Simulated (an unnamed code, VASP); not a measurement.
## ZnPb2N2 in VASP and in the unnamed code

```
Zn Pb N
1.0
    -2.36782    2.36782    6.61750
     2.36782   -2.36782    6.61750
     2.36782    2.36782   -6.61750
Zn Pb N
1 2 2
Direct
  0.00000 0.00000 0.00000
  0.75000 0.25000 0.50000
  0.25000 0.75000 0.50000
  0.27103 0.27103 0.00000
  0.72897 0.72897 0.00000
```

Alike in both runs: functional PBE; k mesh 6 × 6 × 6; occupations gaussian, width 0.1 eV; no spin polarisation.

The unnamed code relaxed the structure, and its values are those at the end. VASP's run is a single point on that final structure, the one shown.

|  | VASP | unnamed code |
| --- | --- | --- |
| version | VASP 6.6.1 | unnamed code |
| potentials or method | VASP PAW PBE potentials, release 64 (Zn, Pb_d, N) | scalar-relativistic, plane waves, PAW |
| plane-wave cutoff (eV) | 520 | 420 |
| valence electrons in the cell | 50 | 50 |

|  | VASP | unnamed code | unnamed code less VASP |
| --- | --- | --- | --- |
| gap on the k mesh at the Fermi level (eV) | none | none | - |
| pressure (GPa) | 0.2 | 0.2 | 0.00 |
| rms of the force components (eV/Å) | 0.003 | 0.001 | -0.0021 |

A gap of «none» marks a metal or a gap that the smearing closes.

Neither program's run includes spin-orbit coupling.

Time and hardware:

- unnamed code: 122 s of wall time on 1 thread of an Intel Xeon Platinum 8375C (Ice Lake), started by `dft run input.yaml --threads 1 --pin off --max-ram 2560MiB --backend cpu --events-out ev --progress --plain --runs-dir out`.

Each run was timed once on a shared host, so it is rough. The unnamed code's time covers its whole relaxation, of 18 steps. The unnamed code was a development build. These times show the scale of the cost.
